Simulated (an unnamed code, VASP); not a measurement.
One calculation of SnO, two programs

```
CELL_PARAMETERS angstrom
3.70930 0.00000 0.00000
0.00000 3.70930 0.00000
0.00000 0.00000 4.53980
ATOMIC_POSITIONS crystal
Sn 0.00000 0.50000 0.24560
Sn 0.50000 0.00000 0.75440
O 0.00000 0.00000 0.00000
O 0.50000 0.50000 0.00000
```

Alike in both runs: task single point; functional LDA; k mesh 10 × 10 × 8; occupations gaussian, width 0.15 eV; no spin polarisation.

|  | VASP | unnamed code |
| --- | --- | --- |
| version | VASP 6.6.1 | unnamed code |
| potentials or method | VASP PAW LDA potentials, release 64 (Sn_d, O), cutoff 520 eV | scalar-relativistic, plane waves, PAW |
| valence electrons in the cell | 40 | 40 |

The unnamed code gave:

* gap on the k mesh at the Fermi level (eV): none
* pressure (GPa): 6.4
* traceless stress, the component that is largest in VASP (GPa): -0.37
* rms of the force components (eV/Å): 0.363

Question: Which values does VASP return?

Answer: gap on the k mesh at the Fermi level (eV): none; pressure (GPa): 7.1; traceless stress, the component that is largest in VASP (GPa): -0.40; rms of the force components (eV/Å): 0.428.

LDA's correlation is that of Perdew and Zunger in VASP and of Perdew and Wang (1992) in the unnamed code. Atom by atom the forces differ by 0.066 eV/Å (rms over components). A gap of «none» marks a metal or a gap that the smearing closes.

How long it took:

- unnamed code: 13 s of wall time on 1 thread of an AMD EPYC 7R43 (Zen 3), started by `dft run input.yaml --threads 1 --pin off --max-ram 2048MiB --backend cpu --events-out ev --progress --plain --runs-dir out`.

Each time is that of a single run on a shared host, so it is rough. A run may also have computed things that aren't shown. The unnamed code was a development build. These times show the scale of the cost.
